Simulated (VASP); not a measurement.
# TaSeS: single point with PBE+D3(BJ)

TaSeS, a slab with vacuum:

```
Ta S Se
1.0
     3.37281    0.00000    0.00000
    -1.68641    2.92094    0.00000
     0.00000    0.00000   32.00000
Ta S Se
1 1 1
Direct
  0.00000 0.00000 0.50225
  0.33333 0.66667 0.54959
  0.33333 0.66667 0.44816
```

```json
{"Program": "VASP 6.6.1", "Task": "single point", "Functional": "PBE", "Dispersion": "D3(BJ)", "Potentials or basis": "VASP PAW PBE potentials, release 64 (Ta_pv, S, Se)", "Cutoff": "400 eV", "k mesh": "6 × 6 × 1", "Occupations": "gaussian, width 0.1 eV", "Spin": "no spin polarisation", "Dipole correction": "yes", "Further INCAR settings": "ALGO = Normal; EDIFF = 1e-06; NBANDS = 18; NELMDL = -8"}
```

- Largest force: 0.029 eV/Å
- Band gap on the k mesh: zero (an odd number of electrons rules out a gap without spin polarisation)
- Dispersion energy per atom: -0.302 eV

Forces in eV/Å, atoms in the order of the input:
```
Ta   0.000  0.000  0.016
S    0.000  0.000  0.013
Se   0.000  0.000 -0.029
```

Levels at points of the mesh, in eV from the Fermi level:
```tsv
k point	band 8	band 9	band 10	band 11	band 12	band 13	band 14	band 15
(0.00, 0.00, 0.00)	-2.44	-1.76	-0.88	-0.88	0.83	3.24	3.24	3.34
(0.50, 0.00, 0.00)	-3.80	-2.86	-1.65	-0.98	-0.37	3.41	3.67	4.18
```

It took 29 s on 1 thread of Intel Xeon 8481C (shared host), peak memory 0.35 GiB.

Caveat: spin-orbit coupling is left out, which moves the levels of the heavy elements; an odd number of electrons without spin polarisation forces a metal; a magnetic or distorted state may lie lower.
